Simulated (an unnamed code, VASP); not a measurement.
# Two plane-wave programs on Si3O

```xyz
8
Lattice="2.7647 1.5962 3.8959 -2.7647 1.5962 3.8959 0.0000 -3.1924 3.8959" Properties=species:S:1:pos:R:3 pbc="T T T"
Si   -1.2724   -1.5962    4.8699
Si    2.0185   -0.3039    4.8699
Si   -0.7461    1.9000    4.8699
Si    1.2724    1.5962    6.8178
Si   -2.0185    0.3039    6.8178
Si    0.7461   -1.9000    6.8178
O     0.0000    0.0000    5.8439
O     0.0000    0.0000    0.0000
```

Alike in both runs: functional PBE; k mesh 12 × 12 × 12; occupations gaussian, width 0.1 eV; no spin polarisation.

The unnamed code relaxed the structure, and its values are those at the end. VASP's run is a single point on that final structure, the one shown.

```csv
,VASP,unnamed code
version,VASP 6.6.1,unnamed code
potentials or method,"VASP PAW PBE potentials, release 64 (Si, O)","scalar-relativistic, plane waves, PAW"
plane-wave cutoff (eV),600,420
valence electrons in the cell,36,36
```

```tsv
	VASP	unnamed code	unnamed code less VASP
gap on the k mesh at the Fermi level (eV)	none	none	-
pressure (GPa)	-0.1	0.0	+0.06
rms of the force components (eV/Å)	0.005	0.002	-0.0025
```

A gap of «none» marks a metal or a gap that the smearing closes. With one functional, cell and mesh, what is left measures potentials, basis and numerics.

How long it took:

|  | unnamed code | VASP |
| --- | --- | --- |
| wall time | 16 s | not given |
| run on | 4 threads | 1 core |
| processor | Intel Xeon 6975P-C (Granite Rapids) | AMD EPYC 9755 |
| launch command | `dft run input.yaml --threads 4 --pin off --max-ram 12288MiB --backend cpu --events-out ev --progress --plain --runs-dir out` | `mpirun -np 1 vasp_std > vasp.out` |

Each run was timed once on a shared host, so it is rough. The unnamed code's time covers its whole relaxation, of 4 steps. The unnamed code was a development build.
